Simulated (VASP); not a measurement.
# Sc4PbF2 (P6/mmm) in VASP: notebook, part 3 of 3

VASP 6.6.1.

**5. Relaxation of cell and atoms, PBE**

The input, INCAR:

```
SYSTEM = Sc4PbF2
PREC = Accurate ; ENCUT = 600
EDIFF = 1E-7 ; ISMEAR = 0
SIGMA = 0.1 ; LREAL = .FALSE.
LASPH = .TRUE. ; NELM = 80
ALGO = Normal ; ISIF = 3
LWAVE = .FALSE. ; LCHARG = .FALSE.
GGA = PE ; IBRION = 2
NSW = 90 ; EDIFFG = -0.04
```

The input, KPOINTS:

```
regular mesh
0
G
  6 6 4
  0 0 0
```

The input, POSCAR:

```
Sc4PbF2
1.0
    5.5843459800      0.0000000000      0.0000000000
   -2.7921729900      4.8361854800      0.0000000000
    0.0000000000      0.0000000000      5.3067180600
Sc Pb F
4 1 2
Direct
    0.5000000000      0.0000000000      0.0000000000
    0.0000000000      0.5000000000      0.0000000000
    0.5000000000      0.5000000000      0.0000000000
    0.0000000000      0.0000000000      0.5000000000
    0.0000000000      0.0000000000      0.0000000000
    0.3333333300      0.6666666700      0.0000000000
    0.6666666700      0.3333333300      0.0000000000
```

Potentials or basis: VASP PAW PBE potentials, release 64 (Sc_sv, Pb_d, F).

The run is started by

```bash
> cat potpaw_PBE.64/Sc_sv/POTCAR potpaw_PBE.64/Pb_d/POTCAR potpaw_PBE.64/F/POTCAR > POTCAR
> mpirun -np 1 vasp_std > vasp.out
```

OUTCAR:

```text
SYSTEM = Sc4PbF2
   PREC = Accurate
   ENCUT = 600
   EDIFF = 1E-7
   ISMEAR = 0
   LREAL = .FALSE.
   LASPH = .TRUE.
   NELM = 80
   ISIF = 3
   GGA = PE
   IBRION = 2
   NSW = 90
   EDIFFG = -0.04

 ion  position               nearest neighbor table
   1  0.500  0.000  0.000-   6 1.61   7 1.61   2 2.79   3 2.79   3 2.79   2 2.79   5 2.79   5 2.79

   2  0.000  0.500  0.000-   6 1.61   7 1.61   1 2.79   5 2.79   5 2.79   1 2.79   3 2.79   3 2.79

   3  0.500  0.500  0.000-   6 1.61   7 1.61   1 2.79   5 2.79   1 2.79   5 2.79   2 2.79   2 2.79

   4  0.000  0.000  0.500-   5 2.65   5 2.65
   5  0.000  0.000  0.000-   4 2.65   4 2.65   2 2.79   3 2.79   2 2.79   3 2.79   1 2.79   1 2.79

   6  0.333  0.667  0.000-   1 1.61   2 1.61   3 1.61
   7  0.667  0.333  0.000-   1 1.61   2 1.61   3 1.61

  LATTYP: Found a hexagonal cell.
 ALAT       =     5.5843459800
 C/A-ratio  =     0.9502846133

  Lattice vectors:

 A1 = (   5.5843459800,   0.0000000000,   0.0000000000)
 A2 = (  -2.7921729900,   4.8361854800,   0.0000000000)
 A3 = (   0.0000000000,   0.0000000000,   5.3067180600)

Analysis of symmetry for initial positions (statically):
=====================================================================
 Subroutine PRICEL returns:
 Original cell was already a primitive cell.

 Routine SETGRP: Setting up the symmetry group for a
 hexagonal supercell.

 Subroutine GETGRP returns: Found 24 space group operations
 (whereof 24 operations were pure point group operations)
 out of a pool of 24 trial point group operations.

The static configuration has the point symmetry D_6h.

Analysis of symmetry for dynamics (positions and initial velocities):
=====================================================================
 Subroutine PRICEL returns:
 Original cell was already a primitive cell.

 Routine SETGRP: Setting up the symmetry group for a
 hexagonal supercell.

 Subroutine GETGRP returns: Found 24 space group operations
 (whereof 24 operations were pure point group operations)
 out of a pool of 24 trial point group operations.

The dynamic configuration has the point symmetry D_6h.

 Subroutine INISYM returns: Found 24 space group operations
[... 97 lines left out ...]
   ISPIN  =      1    spin polarized calculation?
   LNONCOLLINEAR =      F non collinear calculations
   LSORBIT =      F    spin-orbit coupling
   LASPH  =      T    aspherical Exc in radial PAW
   ENCUT  =  600.0 eV  44.10 Ry    6.64 a.u.  11.15 11.15 10.60*2*pi/ulx,y,z
   NELM   =     80;   NELMIN=  2; NELMDL= -5     # of ELM steps
   EDIFF  = 0.1E-06   stopping-criterion for ELM
   LREAL  =      F    real-space projection
   EDIFFG = -.4E-01   stopping-criterion for IOM
   NSW    =     90    number of steps for IOM
   IBRION =      2    ionic relax: 0-MD 1-quasi-New 2-CG
   NFREE  =      1    steps in history (QN), initial steepest desc. (CG)
   ISIF   =      3    stress and relaxation
   ISYM   =      2    0-nonsym 1-usesym 2-fastsym
   POTIM  = 0.5000    time-step for ionic-motion
   TEBEG  =    0.0;   TEEND  =   0.0 temperature during run
   PSTRESS=    0.0 pullay stress
   NELECT =      72.0000    total number of electrons
   NUPDOWN=      -1.0000    fix difference up-down
   EMIN   =  10.00;   EMAX   =-10.00  energy-range for DOS
   EFERMI =   0.00;   METHOD = LEGACY
   ISMEAR =     0;   SIGMA  =   0.10  broadening in eV -4-tet -1-fermi 0-gaus
   EFERMI_NEDOS =   21; number of points for ismear=-14 and -15
   IALGO  =     38    algorithm
   IMIX   =      4    mixing-type and parameters
     AMIX     =   0.40;   BMIX     =  1.00
     AMIX_MAG =   1.60;   BMIX_MAG =  1.00
  volume/ion in A,a.u.               =      20.47       138.17
  Fermi-wavevector in a.u.,A,eV,Ry     =   1.301423  2.459333 23.044222  1.693703
  Thomas-Fermi vector in A             =   2.432558
   LORBIT       =      0    0 simple, 1 ext, 2 COOP (PROOUT), +10 PAW based schemes
   GGA     = PE    functional components
   LHFCALC =     F    Hartree Fock is set to
   AEXX    =    0.0000 exact exchange contribution
   IVDW    =     0    specifies the selected vdW correction
   LEPSILON=     F    determine dielectric tensor
   LRPA    =     F    only Hartree local field effects (RPA)
 conjugate gradient relaxation of ions
 non-spin polarized calculation
 Gauss-broadening in eV      SIGMA  =   0.10
  energy-cutoff  :      600.00
  volume of cell :      143.32
 maximum number of plane-waves:      4818
 NGX is ok and might be reduce to    48

--------------------------------------- Ionic step        1  -------------------------------------------

 number of electron      72.0000032 magnetization

 Free energy of the ion-electron system (eV)
  ---------------------------------------------------
  ext. energy  EPLUGINS =         0.00000000
  ---------------------------------------------------
  free energy    TOTEN  =       -21.89029955 eV

  energy without entropy =      -21.85132212  energy(sigma->0) =      -21.87081084

 E-fermi :   4.9625     XC(G=0):  -9.6153

 val. band max:        4.9576525731   @ k =   0.3333   0.1667   0.2500
 cond. band min:       4.9722444272   @ k =   0.1667   0.1667   0.2500
 fundamental gap:      0.0145918540
 Fermi energy:         4.9625187307
[... 2264 lines left out ...]
--------------------------------------- Ionic step        9  -------------------------------------------

 number of electron      71.9999994 magnetization

 Free energy of the ion-electron system (eV)
  ---------------------------------------------------
  ext. energy  EPLUGINS =         0.00000000
  ---------------------------------------------------
  free energy    TOTEN  =       -37.65745439 eV

  energy without entropy =      -37.60209673  energy(sigma->0) =      -37.62977556

 E-fermi :   2.3387     XC(G=0):  -7.9778

 val. band max:        2.3349984054   @ k =   0.1667   0.1667   0.2500
 cond. band min:       2.3553079051   @ k =   0.0000   0.0000   0.5000
 fundamental gap:      0.0203094997
 Fermi energy:         2.3386924883
[... 998 lines left out ...]
  FREE ENERGIE OF THE ION-ELECTRON SYSTEM (eV)
  ---------------------------------------------------
  free  energy   TOTEN  =       -37.6574543914 eV

  energy  without entropy=      -37.6020967322  energy(sigma->0) =      -37.62977556

 reached required accuracy - stopping structural energy minimisation
```

OSZICAR:

```text
N       E                     dE             d eps       ncg     rms          rms(c)
DAV:   1     0.167273844668E+04    0.16727E+04   -0.36029E+04  1806   0.209E+03
DAV:   2     0.246631143184E+03   -0.14261E+04   -0.14098E+04  2286   0.770E+02
DAV:   3    -0.750918047160E+01   -0.25414E+03   -0.25058E+03  2980   0.398E+02
DAV:   4    -0.270992308287E+02   -0.19590E+02   -0.19251E+02  2940   0.110E+02
[... 152 lines left out ...]
DAV:   6    -0.376574588125E+02    0.44830E-04   -0.23328E-04  2753   0.957E-02    0.152E-02
DAV:   7    -0.376574550678E+02    0.37446E-05   -0.22929E-05  2881   0.313E-02    0.395E-03
DAV:   8    -0.376574546770E+02    0.39086E-06   -0.32274E-06  2612   0.111E-02    0.192E-03
DAV:   9    -0.376574544307E+02    0.24624E-06   -0.81487E-07  2236   0.502E-03    0.100E-03
DAV:  10    -0.376574543914E+02    0.39379E-07   -0.12124E-07  1558   0.328E-03
   9 F= -.37657454E+02 E0= -.37629776E+02  d E =-.831351E-03
```

Run time: 15 min. Hardware: 1 thread of Intel Xeon Platinum 8559C (Emerald Rapids), shared host; peak memory 0.41 GiB.

Results:

```
Free energy                           : -37.6575 eV
Relaxed volume                        : 31.75 Å³/atom
Relaxed cell                          : a = 6.879 Å, b = 6.879 Å, c = 5.423 Å, α = 90.00°, β = 90.00°, γ = 120.00°
Space group after relaxing (to 0.1 Å) : P6/mmm (No. 191)
Energy gained by relaxing             : 2252.5 meV/atom
Ionic steps                           : 9
Pressure after relaxing               : 0.0 GPa
Band gap on the k mesh                : zero (bands 36 and 37 overlap by 0.47 eV)
```

Step by step:
```
step  energy change (eV)  largest force (eV/Å)  pressure (GPa)  volume (Å³)
   1              0.0000                0.0000           71.10       143.32
   2             -0.0678                0.0000          -15.60       398.74
   3            -15.4107                0.0000           -3.76       238.88
   4            -15.6645                0.0000           -2.00       229.73
   5            -15.7615                0.0000            0.39       219.68
   6            -15.7603                0.0000           -0.05       221.39
   7            -15.7663                0.0000            0.21       221.09
   8            -15.7663                0.0000            0.22       221.09
   9            -15.7672                0.0000            0.00       222.26
```

Final structure:
```yaml
crystal:
  lattice:
    - [6.87899, 0.00000, 0.00000]
    - [-3.43950, 5.95738, 0.00000]
    - [0.00000, 0.00000, 5.42346]
  atoms:
    - { symbol: Sc, position: [0.50000, 0.00000, 0.00000] }
    - { symbol: Sc, position: [0.00000, 0.50000, 0.00000] }
    - { symbol: Sc, position: [0.50000, 0.50000, 0.00000] }
    - { symbol: Sc, position: [0.00000, 0.00000, 0.50000] }
    - { symbol: Pb, position: [0.00000, 0.00000, 0.00000] }
    - { symbol: F, position: [0.33333, 0.66667, 0.00000] }
    - { symbol: F, position: [0.66667, 0.33333, 0.00000] }
```

Caveat: the volume moved by over 15 % at a fixed basis, so the end points are rough; spin-orbit coupling is left out, which moves the levels of the heavy elements.

**6. Overview**

| task | cell | k mesh | cutoff (eV) | gap on the mesh (eV) | pressure (GPa) |
| --- | --- | --- | --- | --- | --- |
| single point | a = 5.584, b = 5.584, c = 5.307 Å, angles 90.0, 90.0, 120.0°, 7 atoms | 6 × 6 × 4 | 520 | none | 71.1 |
| single point | a = 6.919, b = 6.919, c = 5.444 Å, angles 90.0, 90.0, 120.0°, 7 atoms | 6 × 6 × 4 | 520 | none | 0.1 |
| single point | a = 6.919, b = 6.919, c = 5.444 Å, angles 90.0, 90.0, 120.0°, 7 atoms | 6 × 6 × 8 | 520 | none | 0.1 |
| relaxation of cell and atoms | relaxed from a = 5.584, b = 5.584, c = 5.307 Å, angles 90.0, 90.0, 120.0°, 7 atoms | 6 × 6 × 4 | 600 | none | 0.0 |

Alike in all rows: level PBE; potentials or basis VASP PAW PBE potentials, release 64 (Sc_sv, Pb_d, F); no spin polarisation; smearing gaussian 0.1 eV.

Caveats: spin-orbit coupling is left out, which moves the levels of the heavy elements; the stress differs along the axes, from 5 to 104 GPa (at least some runs); the volume moved by over 15 % at a fixed basis, so the end points are rough (at least some runs).

Absolute energies hang on the potentials; compare differences alone.

The gap in the log of VASP goes by the Fermi energy; the results here count the filled bands.